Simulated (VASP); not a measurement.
# Ca7S8 (a cell with a defect) in VASP: a series of runs

Ca7S8 (a cell with a defect) is run at these levels: PBEsol; tasks: single point.

All numbers are computed with VASP 6.6.1; they aren't measurements. Logs are shortened: lines on timing, memory, paths and dates and some standing lists are left out, and cuts for length are marked.

### 1 The cell of the first run

The cell holds a defect, 15 atoms: a = 7.968 Å, b = 7.968 Å, c = 7.968 Å, α = 60.00°, β = 60.00°, γ = 60.00°.

### 2 Single point, PBEsol (atoms taken out, then relaxed in part)

File INCAR:

```
SYSTEM = Ca7S8
ALGO = Normal
EDIFF = 1E-6
ENCUT = 400
GGA = PS
GGA_COMPAT = .False.
ISIF = 2
ISMEAR = 0
LASPH = .True.
LCHARG = .False.
LREAL = .False.
LWAVE = .False.
NBANDS = 72
NELECT = 120.0
NELM = 120
PREC = Accurate
SIGMA = 0.05
```

File KPOINTS:

```
k-points
0
Gamma
  4 4 4
  0 0 0
```

File POSCAR:

```
Ca7S8
1.0
    0.0000000000      5.6343722939     -5.6343722939
    5.6343722939      5.6343722939      0.0000000000
    5.6343722939      0.0000000000     -5.6343722939
Ca S
7 8
Direct
    0.0000000000      0.2500000000      0.5000000000
    0.5292850541     -0.0114491801      0.4936133060
    0.4707149459      0.5114491801      0.5063866940
   -0.0063866940     -0.0114491801      1.0292850541
    0.0063866940      0.5114491801      0.9707149459
    0.5000000000     -0.0230508818      1.0000000000
    0.5000000000      0.5230508818      1.0000000000
    0.2502487230      0.7500000000      0.2497512770
    0.3073569723      0.2500000000      0.1926430277
    0.7609673656      0.7187377288      0.2609673656
    0.7609673656      0.2593275400      0.2609673656
    0.2390326344      0.7812622712      0.7390326344
    0.2390326344      0.2406724600      0.7390326344
    0.7497512770      0.7500000000      0.7502487230
    0.6926430277      0.2500000000      0.8073569723
```

Potentials or basis: VASP PAW PBE potentials, release 64 (Ca_sv, S).

Started as:

```
cat potpaw_PBE.64/Ca_sv/POTCAR potpaw_PBE.64/S/POTCAR > POTCAR
mpirun -np 1 vasp_std > vasp.out
```

OUTCAR:

```text
SYSTEM = Ca7S8
   EDIFF = 1E-6
   ENCUT = 400
   GGA = PS
   ISIF = 2
   ISMEAR = 0
   LASPH = .True.
   LREAL = .False.
   NELECT = 120.0
   NELM = 120
   PREC = Accurate

 ion  position               nearest neighbor table
   1  0.000  0.250  0.500-   9 2.45  15 2.45
   2  0.529  0.989  0.494-  14 2.69  12 2.82  13 2.82  10 2.84  11 2.84   9 2.96
   3  0.471  0.511  0.506-   8 2.69  10 2.82  11 2.82  12 2.84  13 2.84  15 2.96
   4  0.994  0.989  0.029-   8 2.69  12 2.82  13 2.82  10 2.84  11 2.84  15 2.96
   5  0.006  0.511  0.971-  14 2.69  10 2.82  11 2.82  12 2.84  13 2.84   9 2.96
   6  0.500  0.977  0.000-   9 2.66  15 2.66  14 2.69   8 2.69  13 2.94  10 2.94
   7  0.500  0.523  0.000-   9 2.66  15 2.66  14 2.69   8 2.69  11 2.94  12 2.94
   8  0.250  0.750  0.250-   6 2.69   7 2.69   3 2.69   4 2.69
   9  0.307  0.250  0.193-   1 2.45   6 2.66   7 2.66   2 2.96   5 2.96
  10  0.761  0.719  0.261-   3 2.82   5 2.82   4 2.84   2 2.84   6 2.94
  11  0.761  0.259  0.261-   3 2.82   5 2.82   4 2.84   2 2.84   7 2.94
  12  0.239  0.781  0.739-   2 2.82   4 2.82   3 2.84   5 2.84   7 2.94
  13  0.239  0.241  0.739-   2 2.82   4 2.82   3 2.84   5 2.84   6 2.94
  14  0.750  0.750  0.750-   6 2.69   7 2.69   2 2.69   5 2.69
  15  0.693  0.250  0.807-   1 2.45   6 2.66   7 2.66   3 2.96   4 2.96

  LATTYP: Found a face centered cubic cell.
 ALAT       =    11.2687445878

  Lattice vectors:

 A1 = (   0.0000000000,   5.6343722939,  -5.6343722939)
 A2 = (   5.6343722939,   5.6343722939,   0.0000000000)
 A3 = (   5.6343722939,   0.0000000000,  -5.6343722939)

Analysis of symmetry for initial positions (statically):
=====================================================================
 Subroutine PRICEL returns:
 Original cell was already a primitive cell.

 Routine SETGRP: Setting up the symmetry group for a
 face centered cubic supercell.

 Subroutine GETGRP returns: Found  8 space group operations
 (whereof  2 operations were pure point group operations)
 out of a pool of 48 trial point group operations.

The static configuration has the point symmetry C_1h.
 The point group associated with its full space group is D_2h.

Analysis of symmetry for dynamics (positions and initial velocities):
=====================================================================
 Subroutine PRICEL returns:
 Original cell was already a primitive cell.

 Routine SETGRP: Setting up the symmetry group for a
 face centered cubic supercell.

 Subroutine GETGRP returns: Found  8 space group operations
 (whereof  2 operations were pure point group operations)
 out of a pool of 48 trial point group operations.

The dynamic configuration has the point symmetry C_1h.
 The point group associated with its full space group is D_2h.

 Subroutine INISYM returns: Found  8 space group operations
 (whereof  2 operations are pure point group operations),
 and found     1 'primitive' translations

----------------------------------------------------------------------------------------

                                     Primitive cell

  volume of cell :     357.7393

  direct lattice vectors                    reciprocal lattice vectors
     0.000000000  5.634372294 -5.634372294    -0.088741030  0.088741030 -0.088741030
     5.634372294  5.634372294  0.000000000     0.088741030  0.088741030  0.088741030
     5.634372294  0.000000000 -5.634372294     0.088741030 -0.088741030 -0.088741030

  length of vectors
     7.968205713  7.968205713  7.968205713     0.153703972  0.153703972  0.153703972

  position of ions in fractional coordinates (direct lattice)
     0.000000000  0.250000000  0.500000000
     0.529285054  0.988550820  0.493613306
     0.470714946  0.511449180  0.506386694
     0.993613306  0.988550820  0.029285054
     0.006386694  0.511449180  0.970714946
     0.500000000  0.976949118  0.000000000
     0.500000000  0.523050882  0.000000000
     0.250248723  0.750000000  0.249751277
     0.307356972  0.250000000  0.192643028
     0.760967366  0.718737729  0.260967366
     0.760967366  0.259327540  0.260967366
     0.239032634  0.781262271  0.739032634
[... 33 lines left out ...]
    -0.022185257  0.022185257 -0.022185257     0.250000000  0.000000000  0.000000000
     0.022185257  0.022185257  0.022185257     0.000000000  0.250000000  0.000000000
     0.022185257 -0.022185257 -0.022185257     0.000000000  0.000000000  0.250000000

  Length of vectors
     0.038425993  0.038425993  0.038425993

  Shift w.r.t. Gamma in fractional coordinates (k-lattice)
     0.000000000  0.000000000  0.000000000

 Subroutine IBZKPT returns following result:
 ===========================================

 Found     18 irreducible k-points:

 Following reciprocal coordinates:
            Coordinates               Weight
  0.000000  0.000000  0.000000      1.000000
  0.250000  0.000000  0.000000      4.000000
  0.000000  0.250000  0.000000      4.000000
  0.500000  0.000000  0.000000      2.000000
  0.000000  0.500000  0.000000      2.000000
  0.250000  0.250000  0.000000      4.000000
[... 10 lines left out ...]
 -0.250000  0.500000  0.250000      2.000000
  0.250000 -0.250000  0.500000      4.000000
   k-points           NKPTS =     18   k-points in BZ     NKDIM =     18   number of bands    NBANDS=     72
   number of dos      NEDOS =    301   number of ions     NIONS =     15
   total plane-waves  NPLWV = 157464
   dimension x,y,z NGX =    54 NGY =   54 NGZ =   54
   dimension x,y,z NGXF=   108 NGYF=  108 NGZF=  108
   ions per type =               7   8
   NGX,Y,Z   is equivalent  to a cutoff of  11.27, 11.27, 11.27 a.u.
   NGXF,Y,Z  is equivalent  to a cutoff of  22.53, 22.53, 22.53 a.u.
 SYSTEM =  Ca7S8
   PREC   = accura    normal or accurate (medium, high low for compatibility)
   ISTART =      0    job   : 0-new  1-cont  2-samecut
   ICHARG =      2    charge: 1-file 2-atom 10-const
   ISPIN  =      1    spin polarized calculation?
   LNONCOLLINEAR =      F non collinear calculations
   LSORBIT =      F    spin-orbit coupling
   LASPH  =      T    aspherical Exc in radial PAW
   ENCUT  =  400.0 eV  29.40 Ry    5.42 a.u.  12.99 12.99 12.99*2*pi/ulx,y,z
   NELM   =    120;   NELMIN=  2; NELMDL= -5     # of ELM steps
   EDIFF  = 0.1E-05   stopping-criterion for ELM
   LREAL  =      F    real-space projection
   EDIFFG = 0.1E-04   stopping-criterion for IOM
   NSW    =      0    number of steps for IOM
   IBRION =     -1    ionic relax: 0-MD 1-quasi-New 2-CG
   NFREE  =      0    steps in history (QN), initial steepest desc. (CG)
   ISIF   =      2    stress and relaxation
   ISYM   =      2    0-nonsym 1-usesym 2-fastsym
   POTIM  = 0.5000    time-step for ionic-motion
   TEBEG  =    0.0;   TEEND  =   0.0 temperature during run
   PSTRESS=    0.0 pullay stress
   NELECT =     120.0000    total number of electrons
   NUPDOWN=      -1.0000    fix difference up-down
   EMIN   =  10.00;   EMAX   =-10.00  energy-range for DOS
   EFERMI =   0.00;   METHOD = LEGACY
   ISMEAR =     0;   SIGMA  =   0.05  broadening in eV -4-tet -1-fermi 0-gaus
   EFERMI_NEDOS =   21; number of points for ismear=-14 and -15
   IALGO  =     38    algorithm
   IMIX   =      4    mixing-type and parameters
     AMIX     =   0.40;   BMIX     =  1.00
     AMIX_MAG =   1.60;   BMIX_MAG =  1.00
  volume/ion in A,a.u.               =      23.85       160.94
  Fermi-wavevector in a.u.,A,eV,Ry     =   1.137487  2.149538 17.604255  1.293876
  Thomas-Fermi vector in A             =   2.274192
   LORBIT       =      0    0 simple, 1 ext, 2 COOP (PROOUT), +10 PAW based schemes
   GGA     = PS    functional components
   LHFCALC =     F    Hartree Fock is set to
   AEXX    =    0.0000 exact exchange contribution
   IVDW    =     0    specifies the selected vdW correction
   LEPSILON=     F    determine dielectric tensor
   LRPA    =     F    only Hartree local field effects (RPA)
 non-spin polarized calculation
 Gauss-broadening in eV      SIGMA  =   0.05
  energy-cutoff  :      400.00
  volume of cell :      357.74
 maximum number of plane-waves:      6588
 NGX is ok and might be reduce to    54

 number of electron     119.9999997 magnetization

 Free energy of the ion-electron system (eV)
  ---------------------------------------------------
  ext. energy  EPLUGINS =         0.00000000
  ---------------------------------------------------
  free energy    TOTEN  =       -71.12923988 eV

  energy without entropy =      -71.12923988  energy(sigma->0) =      -71.12923988

 E-fermi :   3.2881     XC(G=0):  -9.3891

 val. band max:        2.9590737022   @ k =   0.0000   0.0000   0.0000
 cond. band min:       4.9158922566   @ k =   0.0000   0.0000   0.0000
 fundamental gap:      1.9568185544
 Fermi energy:         3.2880783312

 k-point     1 :       0.0000    0.0000    0.0000
  band No.  band energies     occupation
      1     -37.0145      2.00000
      2     -36.8585      2.00000
      3     -36.8542      2.00000
      4     -36.8520      2.00000
      5     -36.8479      2.00000
      6     -36.1530      2.00000
[... 1339 lines left out ...]
     71       7.3193      0.00000
     72       7.4223      0.00000

------------------------ aborting loop because EDIFF is reached ----------------------------------------

  FORCE on cell =-STRESS in cart. coord.  units (eV):
  Direction    XX          YY          ZZ          XY          YZ          ZX
  --------------------------------------------------------------------------------------
  -------------------------------------------------------------------------------------
  Total       21.7468254     21.7468254      7.7666208     -7.0171239      0.0000000     -0.0000000
  in kB       97.3957116     97.3957116     34.7837234    -31.4270135      0.0000000     -0.0000000
  external PRESSURE =      76.5250489 kB  Pullay stress =       0.0000000 kB

 VOLUME and BASIS-vectors are now :
 -----------------------------------------------------------------------------
  energy-cutoff  :      400.00
  volume of cell :      357.74
      direct lattice vectors                 reciprocal lattice vectors
     0.000000000  5.634372294 -5.634372294    -0.088741030  0.088741030 -0.088741030
     5.634372294  5.634372294  0.000000000     0.088741030  0.088741030  0.088741030
     5.634372294  0.000000000 -5.634372294     0.088741030 -0.088741030 -0.088741030

 POSITION                                       TOTAL-FORCE (eV/Angst)
 -----------------------------------------------------------------------------------
      4.22578      1.40859     -2.81719        -0.000000      0.000000      0.000000
      8.35106      8.55205     -5.76339         0.000841     -0.000841     -0.009152
      5.73487      5.53388     -5.50535        -0.000841      0.000841      0.009152
      5.73487     11.16825     -5.76339        -0.000841      0.000841     -0.009152
      8.35106      2.91768     -5.50535         0.000841     -0.000841      0.009152
      5.50450      8.32168     -2.81719        -0.014070     -0.014070      0.000000
      2.94706      5.76425     -2.81719         0.014070      0.014070      0.000000
      5.63297      5.63577     -2.81719         0.022240     -0.022240      0.000000
      2.49402      3.14036     -2.81719        -0.013279      0.013279      0.000000
      5.52002      8.33721     -5.75796         0.007213      0.007213     -0.007241
      2.93154      5.74872     -5.75796        -0.007213     -0.007213     -0.007241
      8.56591      5.74872     -5.51078        -0.007213     -0.007213      0.007241
      5.52002      2.70284     -5.51078         0.007213      0.007213      0.007241
      8.45296      8.45016     -8.45156        -0.022240      0.022240      0.000000
      5.95754      5.31120     -8.45156         0.013279     -0.013279      0.000000
 -----------------------------------------------------------------------------------
    total drift:                               -0.000002     -0.000002      0.000001

  FREE ENERGIE OF THE ION-ELECTRON SYSTEM (eV)
  ---------------------------------------------------
  free  energy   TOTEN  =       -71.1292398767 eV

  energy  without entropy=      -71.1292398767  energy(sigma->0) =      -71.12923988
```

Wall time 12 min (1 thread of Oxide Virtual Turin-like, shared host); peak memory 0.49 GiB.

Results:

- Free energy: -71.1292 eV
- Largest force: 0.031 eV/Å

Forces in eV/Å, atoms in the order of the input:
```
Ca   0.000  0.000  0.000
Ca   0.001 -0.001 -0.009
Ca  -0.001  0.001  0.009
Ca  -0.001  0.001 -0.009
Ca   0.001 -0.001  0.009
Ca  -0.014 -0.014  0.000
Ca   0.014  0.014  0.000
S    0.022 -0.022  0.000
S   -0.013  0.013  0.000
S    0.007  0.007 -0.007
S   -0.007 -0.007 -0.007
S   -0.007 -0.007  0.007
S    0.007  0.007  0.007
S   -0.022  0.022  0.000
S    0.013 -0.013  0.000
```

Caveat: the cell carries a net charge on a neutralising background, which shifts energy and pressure; the cell differs from its parent crystal (atoms taken out, then relaxed in part); the cell is charged against a uniform background, so pressure and absolute levels hang on convention; the PAW data sets were made with another functional, which shifts forces and pressure a little.

[end of part 1 of 2]
